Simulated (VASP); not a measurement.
A run of VASP 6.6.1 is set up as follows.

POSCAR

```
AlN
1.0
   -1.5533663969      2.6905095222      0.0000000000
    0.0000000000      0.0000000000      4.9786050945
    4.6600991908      2.6905095222      0.0000000000
Al N
4 4
Direct
    0.5000000000      0.9971958510      0.1666666670
    0.0000000000      0.9971958510      0.6666666670
    0.0000000000      0.4971958510      0.3333333330
    0.5000000000      0.4971958510      0.8333333330
    0.5000000000      0.3788041490      0.1666666670
    0.0000000000      0.3788041490      0.6666666670
    0.0000000000      0.8788041490      0.3333333330
    0.5000000000      0.8788041490      0.8333333330
```

The input INCAR.step1:

```
SYSTEM = AlN
PREC = Accurate
ENCUT = 660
ISMEAR = -1
SIGMA = 0.02
LREAL = .FALSE.
LASPH = .TRUE.
NELM = 120
NBANDS = 26
GGA = PE
ALGO = Normal
EDIFF = 1E-5
LWAVE = .TRUE.
LCHARG = .FALSE.
GGA_COMPAT = .FALSE.
```

Contents of INCAR.step2:

```
SYSTEM = AlN
PREC = Accurate
ENCUT = 660
EDIFF = 1E-6
ISMEAR = -1
SIGMA = 0.02
LREAL = .FALSE.
LASPH = .TRUE.
NELM = 120
ALGO = Normal
ISIF = 2
LWAVE = .FALSE.
LCHARG = .TRUE.
METAGGA = R2SCAN
LMIXTAU = .TRUE.
LELF = .TRUE.
LVHAR = .TRUE.
NBANDS = 26
ISTART = 1
GGA_COMPAT = .FALSE.
```

File KPOINTS:

```
regular mesh
0
G
  10 6 6
  0 0 0
```

Potentials or basis: VASP PAW PBE potentials, release 64 (Al, N).

The run is started by

```sh
$ cat potpaw_PBE.64/Al/POTCAR potpaw_PBE.64/N/POTCAR > POTCAR
$ cp INCAR.step1 INCAR
$ mpirun -np 1 vasp_std > vasp.out
$ cp INCAR.step2 INCAR
$ mpirun -np 1 vasp_std > vasp.out
```

Question: Predict the band gap on the k mesh.

Answer: 4.92 eV.

Question: Predict the pressure.

Answer: -0.4 GPa.

Forces on the atoms (eV/Å):
```
Al   0.000  0.000  0.003
Al   0.000  0.000  0.003
Al   0.000  0.000  0.003
Al   0.000  0.000  0.003
N    0.000  0.000 -0.003
N    0.000  0.000 -0.003
N    0.000  0.000 -0.003
N    0.000  0.000 -0.003
```

Caveat: the PAW data sets were made with another functional, which shifts forces and pressure a little. A k mesh can miss the band edges.

Timing: the r2SCAN single point behind this (8 atoms in its input) took 29 min of wall time on one MPI rank of virtual AMD Turin. The host was shared, so the time is rough.
